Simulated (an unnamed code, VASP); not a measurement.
## AgS in VASP and in the unnamed code

```xyz
2
Lattice="0.0000 2.9111 2.9111 2.9111 0.0000 2.9111 2.9111 2.9111 0.0000" Properties=species:S:1:pos:R:3 pbc="T T T"
Ag    0.0000    0.0000    0.0000
S     2.9111    2.9111    2.9111
```

Change from the starting cell: species swapped into the TlBr type (Fm-3m, No. 225).

Alike in both runs: task relaxation of cell and atoms; functional PBE; k mesh 6 × 6 × 6; occupations gaussian, width 0.1 eV; no spin polarisation.

```csv
,VASP,unnamed code
version,VASP 6.6.1,unnamed code
potentials or method,"VASP PAW PBE potentials, release 64 (Ag, S), cutoff 600 eV","scalar-relativistic, plane waves, PAW"
valence electrons in the cell,17,25
```

```csv
,VASP,unnamed code,unnamed code less VASP
"gap on the k mesh at the Fermi level, each at its own relaxed structure (eV)",none,none,-
relaxed volume (Å³/atom),18.51,18.59,+0.077
relaxed cell length with the largest relative difference (Å),3.741,3.746,+0.0052
```

A gap of «none» marks a metal or a gap that the smearing closes. VASP's potentials hold 17 valence electrons a cell and the unnamed code's 25, so a difference there can come from the potentials and not from the codes.

Noted on VASP's run: the volume moved by over 15 %.

Time and hardware:

- unnamed code: 4.8 s of wall time on 1 thread of an Arm Neoverse V1, started by `dft run input.yaml --threads 1 --pin off --max-ram 2048MiB --backend cpu --events-out ev --progress --plain --runs-dir out`.

Each time is that of a single run on a host shared with other jobs, which can slow it. The unnamed code's time covers its whole relaxation, of 5 steps. The unnamed code was a development build.
